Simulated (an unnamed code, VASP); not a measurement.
## Two plane-wave programs on Ge

```xyz
2
Lattice="4.2240 0.0000 0.0000 -2.1120 3.6581 0.0000 0.0000 0.0000 28.0000" Properties=species:S:1:pos:R:3 pbc="T T T"
Ge    0.0000    2.4387   14.4400
Ge    2.1120    1.2194   13.5600
```

Alike in both runs: task single point; functional PBE; dispersion D3(BJ); k mesh 12 × 12 × 1; occupations gaussian, width 0.1 eV; no spin polarisation.

```csv
,VASP,unnamed code
version,VASP 6.6.1,unnamed code
potentials or method,"VASP PAW PBE potentials, release 64 (Ge_d)","scalar-relativistic, plane waves, PAW"
plane-wave cutoff (eV),520,420
valence electrons in the cell,28,28
```

|  | VASP | unnamed code | unnamed code less VASP |
| --- | --- | --- | --- |
| gap on the k mesh at the Fermi level (eV) | none | none | - |
| rms of the force components (eV/Å) | 0.555 | 0.556 | +0.0011 |

Atom by atom the forces differ by 0.001 eV/Å (rms over components). A gap of «none» marks a metal or a gap that the smearing closes. The unnamed code's warnings: xc potential rough in thin density.

How long it took:

|  | VASP | unnamed code |
| --- | --- | --- |
| wall time | not given | 22 s |
| run on | 1 core | 1 thread |
| processor | Intel Xeon Platinum 8259CL (Skylake/Cascade Lake) | Arm Neoverse N1 |
| launch command | `mpirun -np 1 vasp_std > vasp.out` | `dft run input.yaml --threads 1 --pin off --max-ram 3072MiB --backend cpu --events-out ev --progress --plain --runs-dir out` |

Each time is that of a single run on a shared host, so it is rough. A time includes anything else that the run computed. The unnamed code was a development build.
